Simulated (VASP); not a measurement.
The system is Na4BI.

```
Na B I
1.0
    -3.34048    3.37604    3.54163
     3.34048   -3.37604    3.54163
     3.34048    3.37604   -3.54163
Na B I
4 1 1
Direct
  0.49628 0.19675 0.29953
  0.10278 0.80325 0.29953
  0.89722 0.19675 0.70047
  0.50372 0.80325 0.70047
  0.00000 0.00000 0.00000
  0.50000 0.50000 0.00000
```

The cell was generated, and may not be a known phase.

```yaml
Program: VASP 6.6.1
Task: relaxation of cell and atoms
Functional: PBE
Potentials_or_basis: VASP PAW PBE potentials, release 64 (Na_pv, B, I)
Cutoff: 600 eV
k_mesh: 4 × 4 × 4
Occupations: gaussian, width 0.1 eV
Spin: no spin polarisation
```

At the start: pressure 4.6 GPa; volume 26.63 Å³/atom.

**Question.** Where does the relaxation end?

**Answer.** Over 39 steps the energy falls by 278.7 meV/atom and the volume is 27.68 Å³/atom (+3.9 %); space group Immm (No. 71, to 0.1 Å) before and after.

Step by step:
| step | energy change (eV) | largest force (eV/Å) | pressure (GPa) | volume (Å³) |
| --- | --- | --- | --- | --- |
| 1 | 0.0000 | 0.6760 | 4.60 | 159.76 |
| 2 | -0.6644 | 0.4487 | 1.32 | 177.84 |
| 3 | -0.8295 | 0.3870 | -0.10 | 190.92 |
| 4 | -0.8455 | 0.3721 | -0.49 | 196.02 |
| 5 | -0.8461 | 0.3686 | -0.60 | 197.25 |
| 6 | -0.9047 | 0.3028 | -0.56 | 194.49 |
| 7 | -1.0134 | 0.1576 | -0.25 | 186.08 |
| 8 | -0.8765 | 0.3592 | 1.17 | 168.81 |
| 9 | -1.0240 | 0.1564 | 0.02 | 182.18 |
| 10 | -1.0340 | 0.1278 | 0.01 | 181.95 |
| 11 | -1.0512 | 0.0860 | -0.01 | 181.29 |
| 12 | -1.0535 | 0.0962 | -0.03 | 180.95 |
| 13 | -1.0653 | 0.0840 | -0.10 | 180.12 |
| 14 | -1.0728 | 0.0670 | -0.16 | 178.94 |
| 15 | -1.0862 | 0.0548 | -0.10 | 174.50 |
| 16 | -1.1087 | 0.0473 | 0.28 | 161.49 |
| 17 | -1.1176 | 0.0566 | 0.13 | 160.75 |
| 18 | -1.1322 | 0.0922 | -0.11 | 158.67 |
| 19 | -1.1725 | 0.1797 | -0.14 | 153.74 |
| 20 | -1.2932 | 0.4322 | 2.20 | 140.85 |
| 21 | -1.2950 | 0.4350 | 2.24 | 140.81 |
| 22 | -1.2995 | 0.4439 | 2.36 | 140.70 |
| 23 | -1.3043 | 0.4650 | 2.62 | 140.45 |
| 24 | -1.2936 | 0.5215 | 3.25 | 139.85 |
| 25 | -1.3039 | 0.4790 | 2.76 | 140.32 |
| 26 | -1.3119 | 0.4742 | 2.74 | 140.58 |
| 27 | -1.3353 | 0.4611 | 2.65 | 141.37 |
| 28 | -1.3794 | 0.4356 | 2.51 | 142.95 |
| 29 | -1.4573 | 0.3859 | 2.30 | 146.07 |
| 30 | -1.5676 | 0.3121 | 1.87 | 152.21 |
| 31 | -1.5172 | 0.3528 | 0.81 | 164.03 |
| 32 | -1.5947 | 0.3083 | 1.51 | 156.76 |
| 33 | -1.5944 | 0.3081 | 1.42 | 157.83 |
| 34 | -1.6240 | 0.2507 | 1.02 | 159.93 |
| 35 | -1.6633 | 0.1301 | 0.11 | 165.22 |
| 36 | -1.6667 | 0.0989 | -0.10 | 166.97 |
| 37 | -1.6668 | 0.0917 | -0.15 | 167.42 |
| 38 | -1.6689 | 0.0761 | -0.13 | 167.05 |
| 39 | -1.6725 | 0.0364 | -0.10 | 166.06 |

Final structure:
```yaml
crystal:
  lattice:
    - [-2.06847, 5.55552, 3.61272]
    - [2.06847, -5.55552, 3.61272]
    - [2.06847, 5.55552, -3.61272]
  atoms:
    - { symbol: Na, position: [0.66333, 0.29464, 0.36869] }
    - { symbol: Na, position: [0.07405, 0.70536, 0.36869] }
    - { symbol: Na, position: [0.92595, 0.29464, 0.63131] }
    - { symbol: Na, position: [0.33667, 0.70536, 0.63131] }
    - { symbol: B, position: [0.00000, 0.00000, 0.00000] }
    - { symbol: I, position: [0.50000, 0.50000, 0.00000] }
```

Caveat: a cell axis changed by over 15 % at a fixed basis, so the end point is rough.

Timing: the PBE cell relaxation behind this (6 atoms in its input) took 42 min (wall time) on one MPI rank of virtual AMD Turin. The command was `mpirun -np 1 vasp_std > vasp.out`. The host was shared with other jobs, which can slow a run.
